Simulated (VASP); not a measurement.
BeCd2S3:

```
Be Cd S
1.0
     4.04179    0.00000    0.00000
     0.00000    4.04179    0.00000
     0.00000    0.00000    7.97959
Be Cd S
1 2 3
Direct
  0.50000 0.50000 0.50000
  0.00000 0.00000 0.14879
  0.00000 0.00000 0.85121
  0.50000 0.00000 0.00000
  0.00000 0.50000 0.00000
  0.00000 0.00000 0.50000
```

The cell was generated, and may not be a known phase.

| Property | Result |
| --- | --- |
| Program | VASP 6.6.1 |
| Task | relaxation of cell and atoms |
| Functional | PBE |
| Potentials or basis | VASP PAW PBE potentials, release 64 (Be, Cd, S) |
| Cutoff | 600 eV |
| k mesh | 3 × 3 × 2 |
| Occupations | gaussian, width 0.15 eV |
| Spin | no spin polarisation |

At the start: pressure 23.8 GPa; volume 21.73 Å³/atom.

**Question.** How do energy, volume and symmetry change on relaxing?

**Answer.** Over 11 steps the energy falls by 682.7 meV/atom and the volume is 25.06 Å³/atom (+15.3 %); space group P4/mmm (No. 123, to 0.1 Å) before and after.

The path:
```csv
step,energy change (eV),largest force (eV/Å),pressure (GPa),volume (Å³)
1,0.0000,9.7804,23.76,130.36
2,-2.4475,0.8911,-7.13,201.05
3,-3.8045,0.8393,-2.59,164.21
4,-3.8070,0.9107,-2.37,163.44
5,-3.8075,0.9998,-2.09,162.51
6,-3.9985,0.7920,-1.00,156.05
7,-4.0636,0.3396,0.57,150.06
8,-4.0640,0.3869,0.43,150.53
9,-4.0830,0.0829,-0.11,151.22
10,-4.0856,0.0761,-0.38,151.60
11,-4.0960,0.0205,-0.28,150.34
```

Final structure:
```xyz
6
Lattice="4.2821 0.0000 0.0000 0.0000 4.2821 0.0000 0.0000 0.0000 8.1991" Properties=species:S:1:pos:R:3 pbc="T T T"
Be    2.1410    2.1410    4.0996
Cd    0.0000    4.2821    1.6258
Cd    0.0000    0.0000    6.5733
S     2.1410    0.0000    0.0000
S     0.0000    2.1410    0.0000
S     0.0000    0.0000    4.0996
```

Caveat: the k points lie up to 0.49 Å⁻¹ apart in the final cell; the volume moved by over 15 % at a fixed basis, so the end points are rough.

Run time: the PBE cell relaxation behind this (6 atoms in its input) took 6.6 min of wall time on one MPI rank of Intel Xeon 8481C. Launch command: `mpirun -np 1 vasp_std > vasp.out`. The host was shared, so the time is rough.
